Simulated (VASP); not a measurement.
Set up this calculation in VASP 6.6.1, as the native input.

```
Task                    : single point
Functional              : PBE
Potentials or basis     : VASP PAW PBE potentials, release 64 (Au, Lu, Cs_sv)
Cutoff                  : 520 eV
k mesh                  : 8 × 8 × 8
Occupations             : fermi-dirac, width 0.0103 eV
Spin                    : no spin polarisation
Dipole correction       : no
k mesh for the DOS      : 12 × 12 × 12
Occupations for the DOS : tetrahedron
Further INCAR settings  : ALGO = Normal; EDIFF = 1e-06; NBANDS = 36
```

The system is CsLuAu2.

```xyz
4
Lattice="3.9393 0.0000 0.0000 -1.9696 3.4115 0.0000 0.0000 -2.2744 7.5090" Properties=species:S:1:pos:R:3 pbc="T T T"
Au    0.0000    0.0000    5.2215
Au    1.9696    1.1372    2.2875
Lu    1.9696   -1.1372    3.7545
Cs    0.0000    0.0000    0.0000
```

These files were run (other wordings do the same):

POSCAR

```
CsLuAu2
1.0
    3.9392930000      0.0000000000      0.0000000000
   -1.9696460000      3.4115320000      0.0000000000
    0.0000000000     -2.2743520000      7.5089540000
Au Lu Cs
2 1 1
Direct
    0.2317900000      0.4635800000      0.6953700000
    0.7682100000      0.5364200000      0.3046300000
    0.5000000000      0.0000000000      0.5000000000
    0.0000000000      0.0000000000      0.0000000000
```

INCAR.step1

```
PREC     = Accurate       # precision mode
ENCUT    = 520            # plane-wave cutoff, eV
EDIFF    = 1E-6           # SCF threshold, eV
ISMEAR   = -1             # smearing method
SIGMA    = 0.0103         # smearing width, eV
LREAL    = F              # projectors in reciprocal space
LASPH    = T              # aspherical terms in the spheres
NELM     = 60             # most SCF steps
ALGO     = Normal         # electronic algorithm
ISIF     = 2              # what is computed and relaxed
LWAVE    = F              # write WAVECAR
LCHARG   = T              # write CHGCAR
LMAXMIX  = 4              # l up to which the mixer works
GGA      = PE             # functional
NBANDS   = 36             # bands
```

KPOINTS.step1

```
Automatic mesh
0
Gamma
  8 8 8
```

INCAR.step2

```
PREC     = Accurate       # precision mode
ENCUT    = 520            # plane-wave cutoff, eV
EDIFF    = 1E-6           # SCF threshold, eV
ISMEAR   = -5             # smearing method
SIGMA    = 0.0103         # smearing width, eV
LREAL    = F              # projectors in reciprocal space
LASPH    = T              # aspherical terms in the spheres
NELM     = 60             # most SCF steps
ALGO     = Normal         # electronic algorithm
ISIF     = 2              # what is computed and relaxed
LWAVE    = F              # write WAVECAR
LCHARG   = F              # write CHGCAR
LMAXMIX  = 4              # l up to which the mixer works
GGA      = PE             # functional
LORBIT   = 11             # projections on sites
NBANDS   = 36             # bands
NEDOS    = 1001           # points of the DOS
ICHARG   = 11             # starting density
```

KPOINTS.step2

```
Automatic mesh
0
Gamma
  12 12 12
```

Potentials or basis: VASP PAW PBE potentials, release 64 (Au, Lu, Cs_sv).

Run with:

```sh
$ cat potpaw_PBE.64/Au/POTCAR potpaw_PBE.64/Lu/POTCAR potpaw_PBE.64/Cs_sv/POTCAR > POTCAR
$ cp INCAR.step1 INCAR
$ cp KPOINTS.step1 KPOINTS
$ mpirun -np 1 vasp_std > vasp.out
$ cp INCAR.step2 INCAR
$ cp KPOINTS.step2 KPOINTS
$ mpirun -np 1 vasp_std > vasp.out
```

Results of the run:

The valence electrons inside the program's atomic spheres are Au 9.85; Lu 23.43; Cs 6.61.

Run time: 6.1 min on 1 thread of AMD EPYC 9R45 96-Core Processor (Zen 5), on a shared host, peak memory 0.72 GiB.
